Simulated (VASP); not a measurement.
# TaN (Fm-3m) in VASP: notebook

TaN is run at these levels: PBE; tasks: single point.

Program: VASP 6.6.1. These are calculated values, not measurements. Logs are shortened: lines on timing, memory, paths and dates and some standing lists are left out, and cuts for length are marked.

## 1. The cell of the first run

It takes space group Fm-3m (No. 225, cubic). Conventional cell: a = 4.420 Å, b = 4.420 Å, c = 4.420 Å, α = 90.00°, β = 90.00°, γ = 90.00°. Ta (site symmetry m-3m) has 6 N at 2.21 Å within 2.9 Å. Within 2.9 Å of N (site symmetry m-3m) lie 6 Ta at 2.21 Å.

## 2. Single point, PBE

The input, INCAR:

```
SYSTEM = TaN
PREC = Accurate ; ENCUT = 600
EDIFF = 1E-6 ; ISMEAR = 0
SIGMA = 0.1 ; LREAL = .FALSE.
LASPH = .TRUE. ; NELM = 120
ALGO = Normal ; ISIF = 2
LWAVE = .FALSE. ; LCHARG = .FALSE.
GGA = PE ; NBANDS = 15
GGA_COMPAT = .FALSE.
```

The input, KPOINTS:

```
regular mesh
0
G
  6 6 6
  0 0 0
```

The input, POSCAR:

```
TaN
1.0
    0.0000000000      2.2098228740      2.2098228740
    2.2098228740      0.0000000000      2.2098228740
    2.2098228740      2.2098228740      0.0000000000
Ta N
1 1
Direct
    0.5000000000      0.5000000000      0.5000000000
    0.0000000000      0.0000000000      0.0000000000
```

Potentials or basis: VASP PAW PBE potentials, release 64 (Ta_pv, N).

Command:

```console
$ cat potpaw_PBE.64/Ta_pv/POTCAR potpaw_PBE.64/N/POTCAR > POTCAR
$ mpirun -np 1 vasp_std > vasp.out
```

OUTCAR:

```text
SYSTEM = TaN
   PREC = Accurate
   ENCUT = 600
   EDIFF = 1E-6
   ISMEAR = 0
   LREAL = .FALSE.
   LASPH = .TRUE.
   NELM = 120
   ISIF = 2
   GGA = PE

 ion  position               nearest neighbor table
   1  0.500  0.500  0.500-   2 2.21   2 2.21   2 2.21   2 2.21   2 2.21   2 2.21
   2  0.000  0.000  0.000-   1 2.21   1 2.21   1 2.21   1 2.21   1 2.21   1 2.21

  LATTYP: Found a face centered cubic cell.
 ALAT       =     4.4196457480

  Lattice vectors:

 A1 = (   0.0000000000,   2.2098228740,   2.2098228740)
 A2 = (   2.2098228740,   0.0000000000,   2.2098228740)
 A3 = (   2.2098228740,   2.2098228740,   0.0000000000)

Analysis of symmetry for initial positions (statically):
=====================================================================
 Subroutine PRICEL returns:
 Original cell was already a primitive cell.

 Routine SETGRP: Setting up the symmetry group for a
 face centered cubic supercell.

 Subroutine GETGRP returns: Found 48 space group operations
 (whereof 48 operations were pure point group operations)
 out of a pool of 48 trial point group operations.

The static configuration has the point symmetry O_h .

Analysis of symmetry for dynamics (positions and initial velocities):
=====================================================================
 Subroutine PRICEL returns:
 Original cell was already a primitive cell.

 Routine SETGRP: Setting up the symmetry group for a
 face centered cubic supercell.

 Subroutine GETGRP returns: Found 48 space group operations
 (whereof 48 operations were pure point group operations)
 out of a pool of 48 trial point group operations.

The dynamic configuration has the point symmetry O_h .

 Subroutine INISYM returns: Found 48 space group operations
 (whereof 48 operations are pure point group operations),
 and found     1 'primitive' translations

----------------------------------------------------------------------------------------

                                     Primitive cell

  volume of cell :      21.5825

  direct lattice vectors                    reciprocal lattice vectors
     0.000000000  2.209822874  2.209822874    -0.226262478  0.226262478  0.226262478
     2.209822874  0.000000000  2.209822874     0.226262478 -0.226262478  0.226262478
     2.209822874  2.209822874  0.000000000     0.226262478  0.226262478 -0.226262478

  length of vectors
     3.125161479  3.125161479  3.125161479     0.391898108  0.391898108  0.391898108

  position of ions in fractional coordinates (direct lattice)
     0.500000000  0.500000000  0.500000000
     0.000000000  0.000000000  0.000000000

  ion indices of the primitive-cell ions
[... 79 lines left out ...]
   EMIN   =  10.00;   EMAX   =-10.00  energy-range for DOS
   EFERMI =   0.00;   METHOD = LEGACY
   ISMEAR =     0;   SIGMA  =   0.10  broadening in eV -4-tet -1-fermi 0-gaus
   EFERMI_NEDOS =   21; number of points for ismear=-14 and -15
   IALGO  =     38    algorithm
   IMIX   =      4    mixing-type and parameters
     AMIX     =   0.40;   BMIX     =  1.00
     AMIX_MAG =   1.60;   BMIX_MAG =  1.00
  volume/ion in A,a.u.               =      10.79        72.82
  Fermi-wavevector in a.u.,A,eV,Ry     =   1.481656  2.799924 29.868928  2.195304
  Thomas-Fermi vector in A             =   2.595539
   LORBIT       =      0    0 simple, 1 ext, 2 COOP (PROOUT), +10 PAW based schemes
   GGA     = PE    functional components
   LHFCALC =     F    Hartree Fock is set to
   AEXX    =    0.0000 exact exchange contribution
   IVDW    =     0    specifies the selected vdW correction
   LEPSILON=     F    determine dielectric tensor
   LRPA    =     F    only Hartree local field effects (RPA)
 non-spin polarized calculation
 Gauss-broadening in eV      SIGMA  =   0.10
  energy-cutoff  :      600.00
  volume of cell :       21.58
 maximum number of plane-waves:       745
 NGX is ok and might be reduce to    28

 number of electron      15.9999999 magnetization

 Free energy of the ion-electron system (eV)
  ---------------------------------------------------
  ext. energy  EPLUGINS =         0.00000000
  ---------------------------------------------------
  free energy    TOTEN  =       -21.77097875 eV

  energy without entropy =      -21.76265385  energy(sigma->0) =      -21.76681630

 E-fermi :   9.4126     XC(G=0): -13.3557

 val. band max:        9.3036091943   @ k =  -0.3333   0.3333   0.1667
 cond. band min:       9.4319998066   @ k =   0.3333   0.0000   0.0000
 fundamental gap:      0.1283906123
 Fermi energy:         9.4125964183

 k-point     1 :       0.0000    0.0000    0.0000
  band No.  band energies     occupation
      1     -26.4396      2.00000
      2     -26.4396      2.00000
      3     -26.4396      2.00000
      4      -9.3527      2.00000
      5       5.6091      2.00000
      6       5.6091      2.00000
      7       5.6091      2.00000
      8       7.3085      2.00000
      9       7.3085      2.00000
     10       7.3085      2.00000
     11       9.4328      0.77538
     12       9.4328      0.77537
     13      10.7749      0.00000
     14      18.7713      0.00000
[... 257 lines left out ...]
      2     -26.8138      2.00000
      3     -26.7253      2.00000
      4      -7.6360      2.00000
      5       2.6051      2.00000
      6       2.6481      2.00000
      7       2.8803      2.00000
      8       7.3773      2.00000
      9      10.9702      0.00000
     10      12.8387      0.00000
     11      12.8803      0.00000
     12      14.0688      0.00000
     13      17.8375      0.00000
     14      19.6495      0.00000
     15      21.7045      0.00000

------------------------ aborting loop because EDIFF is reached ----------------------------------------

  FORCE on cell =-STRESS in cart. coord.  units (eV):
  Direction    XX          YY          ZZ          XY          YZ          ZX
  --------------------------------------------------------------------------------------
  -------------------------------------------------------------------------------------
  Total        0.0806254      0.0806254      0.0806254     -0.0000000      0.0000000      0.0000000
  in kB        5.9852220      5.9852220      5.9852220     -0.0000000      0.0000000      0.0000000
  external PRESSURE =       5.9852220 kB  Pullay stress =       0.0000000 kB

 VOLUME and BASIS-vectors are now :
 -----------------------------------------------------------------------------
  energy-cutoff  :      600.00
  volume of cell :       21.58
      direct lattice vectors                 reciprocal lattice vectors
     0.000000000  2.209822874  2.209822874    -0.226262478  0.226262478  0.226262478
     2.209822874  0.000000000  2.209822874     0.226262478 -0.226262478  0.226262478
     2.209822874  2.209822874  0.000000000     0.226262478  0.226262478 -0.226262478

 POSITION                                       TOTAL-FORCE (eV/Angst)
 -----------------------------------------------------------------------------------
      2.20982      2.20982      2.20982         0.000000      0.000000     -0.000000
      0.00000      0.00000      0.00000        -0.000000     -0.000000      0.000000
 -----------------------------------------------------------------------------------
    total drift:                                0.000000      0.000000      0.000000

  FREE ENERGIE OF THE ION-ELECTRON SYSTEM (eV)
  ---------------------------------------------------
  free  energy   TOTEN  =       -21.7709787494 eV

  energy  without entropy=      -21.7626538507  energy(sigma->0) =      -21.76681630
```

OSZICAR:

```text
N       E                     dE             d eps       ncg     rms          rms(c)
DAV:   1     0.975234527433E+02    0.97523E+02   -0.93013E+03   480   0.124E+03
DAV:   2    -0.217527513969E+02   -0.11928E+03   -0.11208E+03   578   0.334E+02
DAV:   3    -0.247618504171E+02   -0.30091E+01   -0.29928E+01   557   0.492E+01
DAV:   4    -0.247746298244E+02   -0.12779E-01   -0.12775E-01   599   0.336E+00
DAV:   5    -0.247747227617E+02   -0.92937E-04   -0.92936E-04   550   0.257E-01    0.233E+01
DAV:   6    -0.218689069848E+02    0.29058E+01   -0.58414E+00   587   0.267E+01    0.955E+00
DAV:   7    -0.218051550351E+02    0.63752E-01   -0.46782E-01   536   0.606E+00    0.666E+00
DAV:   8    -0.217787586930E+02    0.26396E-01   -0.15555E-01   508   0.345E+00    0.174E+00
DAV:   9    -0.217710453139E+02    0.77134E-02   -0.20976E-02   571   0.126E+00    0.399E-01
DAV:  10    -0.217710050926E+02    0.40221E-04   -0.15886E-03   557   0.373E-01    0.736E-02
DAV:  11    -0.217709781248E+02    0.26968E-04   -0.44967E-05   550   0.804E-02    0.148E-02
DAV:  12    -0.217709787494E+02   -0.62460E-06   -0.39996E-06   550   0.188E-02
   1 F= -.21770979E+02 E0= -.21766816E+02  d E =-.832490E-02
```

stdout:

```text
POSCAR found type information on POSCAR TaN
 POSCAR found :  2 types and       2 ions
 scaLAPACK will be used
 LDA part: xc-table for (Slater+PW92), standard interpolation
 POSCAR, INCAR and KPOINTS ok, starting setup
 FFT: planning ... GRIDC
 FFT: planning ... GRID_SOFT
 FFT: planning ... GRID
 WAVECAR not read
 entering main loop
```

It took 13 s on 1 thread of Intel Xeon (Emerald Rapids), shared host; peak memory 0.16 GiB.

What came out:

| Item | Value |
| --- | --- |
| Free energy | -21.7710 eV |
| Pressure | 0.6 GPa |
| Band gap on the k mesh | zero (bands 8 and 9 overlap by 3.92 eV) |

Caveat: the k points lie up to 0.41 Å⁻¹ apart, too coarse for converged energies and pressures of a metal; spin-orbit coupling is left out, which moves the levels of the heavy elements.

## 3. Single point, PBE, collinear spin

This run uses another cell than the first one, of 10.35 Å³/atom.

The input, INCAR:

```
SYSTEM = TaN
  PREC = Accurate
  ENCUT = 600
  EDIFF = 1E-6
  ISMEAR = 0
  SIGMA = 0.1
  LREAL = .FALSE.
  LASPH = .TRUE.
  NELM = 200
  ALGO = Normal
  ISIF = 2
  LWAVE = .FALSE.
  LCHARG = .FALSE.
  ISPIN = 2
  MAGMOM = 1 0
  LORBIT = 11
  LMAXMIX = 4
  GGA = PE
  NBANDS = 19
  GGA_COMPAT = .FALSE.
```

The input, KPOINTS:

```
Automatic mesh
0
G
  6 6 6
  0 0 0
```

The input, POSCAR:

```
TaN
1.0
    0.0000000000      2.1790000000      2.1790000000
    2.1790000000      0.0000000000      2.1790000000
    2.1790000000      2.1790000000      0.0000000000
Ta N
1 1
Direct
    0.5000000000      0.5000000000      0.5000000000
    0.0000000000      0.0000000000      0.0000000000
```

Potentials or basis: VASP PAW PBE potentials, release 64 (Ta_pv, N).

Command:

```console
$ cat potpaw_PBE.64/Ta_pv/POTCAR potpaw_PBE.64/N/POTCAR > POTCAR
$ mpirun -np 1 vasp_std > vasp.out
```

OUTCAR:

```text
SYSTEM = TaN
   PREC = Accurate
   ENCUT = 600
   EDIFF = 1E-6
   ISMEAR = 0
   LREAL = .FALSE.
   LASPH = .TRUE.
   NELM = 200
   ISIF = 2
   ISPIN = 2
   LORBIT = 11
   GGA = PE

 ion  position               nearest neighbor table
   1  0.500  0.500  0.500-   2 2.18   2 2.18   2 2.18   2 2.18   2 2.18   2 2.18
   2  0.000  0.000  0.000-   1 2.18   1 2.18   1 2.18   1 2.18   1 2.18   1 2.18

  LATTYP: Found a face centered cubic cell.
 ALAT       =     4.3580000000

  Lattice vectors:

 A1 = (   0.0000000000,   2.1790000000,   2.1790000000)
 A2 = (   2.1790000000,   0.0000000000,   2.1790000000)
 A3 = (   2.1790000000,   2.1790000000,   0.0000000000)

Analysis of symmetry for initial positions (statically):
=====================================================================
 Subroutine PRICEL returns:
 Original cell was already a primitive cell.

 Routine SETGRP: Setting up the symmetry group for a
 face centered cubic supercell.

 Subroutine GETGRP returns: Found 48 space group operations
 (whereof 48 operations were pure point group operations)
 out of a pool of 48 trial point group operations.

The static configuration has the point symmetry O_h .

Analysis of symmetry for dynamics (positions and initial velocities):
=====================================================================
 Subroutine PRICEL returns:
 Original cell was already a primitive cell.

 Routine SETGRP: Setting up the symmetry group for a
 face centered cubic supercell.

 Subroutine GETGRP returns: Found 48 space group operations
 (whereof 48 operations were pure point group operations)
 out of a pool of 48 trial point group operations.

The dynamic configuration has the point symmetry O_h .

Analysis of structural, dynamic, and magnetic symmetry:
=====================================================================
 Subroutine PRICEL returns:
 Original cell was already a primitive cell.

 Routine SETGRP: Setting up the symmetry group for a
 face centered cubic supercell.

 Subroutine GETGRP returns: Found 48 space group operations
 (whereof 48 operations were pure point group operations)
[... 140 lines left out ...]
  free energy    TOTEN  =       -21.72507465 eV

  energy without entropy =      -21.71733164  energy(sigma->0) =      -21.72120314

 E-fermi :   9.9018     XC(G=0): -13.5898

 val. band max:        9.7808359979   @ k =  -0.3333   0.3333   0.1667
 cond. band min:       9.9242444086   @ k =   0.0000   0.0000   0.0000
 fundamental gap:      0.1434084107
 Fermi energy:         9.9018354934

 spin component 1

 k-point     1 :       0.0000    0.0000    0.0000
  band No.  band energies     occupation
      1     -25.8757      1.00000
      2     -25.8757      1.00000
      3     -25.8757      1.00000
      4      -9.2222      1.00000
      5       5.9676      1.00000
      6       5.9676      1.00000
[... 328 lines left out ...]
      5       2.8591      1.00000
      6       3.0006      1.00000
[... 11 lines left out ...]
     18      30.2155      0.00000
     19      30.5934      0.00000
 Fermi energy:         9.9018354934

 spin component 2

 k-point     1 :       0.0000    0.0000    0.0000
  band No.  band energies     occupation
      1     -25.8753      1.00000
      2     -25.8753      1.00000
      3     -25.8753      1.00000
      4      -9.2220      1.00000
      5       5.9678      1.00000
      6       5.9678      1.00000
[... 329 lines left out ...]
      6       3.0010      1.00000
[... 11 lines left out ...]
     18      30.2159      0.00000
     19      30.5939      0.00000

------------------------ aborting loop because EDIFF is reached ----------------------------------------

  FORCE on cell =-STRESS in cart. coord.  units (eV):
  Direction    XX          YY          ZZ          XY          YZ          ZX
  --------------------------------------------------------------------------------------
  -------------------------------------------------------------------------------------
  Total        2.0604282      2.0604282      2.0604282     -0.0000000     -0.0000000      0.0000000
  in kB      159.5388208    159.5388208    159.5388208     -0.0000000     -0.0000000      0.0000000
  external PRESSURE =     159.5388208 kB  Pullay stress =       0.0000000 kB

 VOLUME and BASIS-vectors are now :
 -----------------------------------------------------------------------------
  energy-cutoff  :      600.00
  volume of cell :       20.69
      direct lattice vectors                 reciprocal lattice vectors
     0.000000000  2.179000000  2.179000000    -0.229463056  0.229463056  0.229463056
     2.179000000  0.000000000  2.179000000     0.229463056 -0.229463056  0.229463056
     2.179000000  2.179000000  0.000000000     0.229463056  0.229463056 -0.229463056

 POSITION                                       TOTAL-FORCE (eV/Angst)
 -----------------------------------------------------------------------------------
      2.17900      2.17900      2.17900         0.000000     -0.000000      0.000000
      0.00000      0.00000      0.00000        -0.000000      0.000000     -0.000000
 -----------------------------------------------------------------------------------
    total drift:                                0.000000      0.000000      0.000000

  FREE ENERGIE OF THE ION-ELECTRON SYSTEM (eV)
  ---------------------------------------------------
  free  energy   TOTEN  =       -21.7250746455 eV

  energy  without entropy=      -21.7173316370  energy(sigma->0) =      -21.72120314

 total charge

# of ion       s       p       d       tot
------------------------------------------
    1        0.279   6.238   2.486   9.003
    2        1.229   2.557   0.000   3.786
--------------------------------------------------
tot          1.507   8.795   2.486  12.789

 magnetization (x)

# of ion       s       p       d       tot
------------------------------------------
    1        0.000   0.000   0.000   0.000
    2       -0.000   0.000   0.000   0.000
--------------------------------------------------
tot          0.000   0.000   0.000   0.000
```

stdout:

```text
POSCAR found type information on POSCAR TaN
 POSCAR found :  2 types and       2 ions
 scaLAPACK will be used
 LDA part: xc-table for (Slater+PW92), standard interpolation
 POSCAR, INCAR and KPOINTS ok, starting setup
 FFT: planning ... GRIDC
 FFT: planning ... GRID_SOFT
 FFT: planning ... GRID
 WAVECAR not read
 entering main loop
```

It took 31 s on 1 thread of Intel Xeon 8481C, shared host; peak memory 0.18 GiB.

What came out:

```
Free energy                                           : -21.7251 eV
Pressure                                              : 16.0 GPa
Band gap on the k mesh                                : zero (filled and empty bands overlap)
Net moment                                            : 0.00 μB per cell
Valence electrons inside the program's atomic spheres : Ta 9.00; N 3.79
```

Levels at points of the mesh, in eV from the Fermi level:
Spin up:
```csv
k point,band 6,band 7,band 8,band 9,band 10,band 11
"(0.00, 0.00, 0.00)",-3.93,-3.93,-2.23,-2.23,-2.23,0.02
"(0.50, 0.00, 0.00)",-7.82,-7.82,1.94,1.94,2.04,3.87
"(0.50, 0.50, 0.00)",-5.70,-4.74,-4.74,2.16,3.65,3.65
```
Spin down:
| k point | band 5 | band 6 | band 7 | band 8 | band 9 | band 10 | band 11 | band 12 |
| --- | --- | --- | --- | --- | --- | --- | --- | --- |
| (0.00, 0.00, 0.00) | -3.93 | -3.93 | -3.93 | -2.23 | -2.23 | -2.23 | 0.02 | 0.02 |
| (0.50, 0.00, 0.00) | -10.64 | -7.82 | -7.82 | 1.94 | 1.94 | 2.04 | 3.87 | 7.78 |
| (0.50, 0.50, 0.00) | -6.74 | -5.70 | -4.73 | -4.73 | 2.16 | 3.65 | 3.65 | 4.79 |

Caveat: the k points lie up to 0.42 Å⁻¹ apart, too coarse for converged energies and pressures of a metal; spin-orbit coupling is left out, which moves the levels of the heavy elements.

The gap in the log of VASP goes by the Fermi energy; the results here count the filled bands.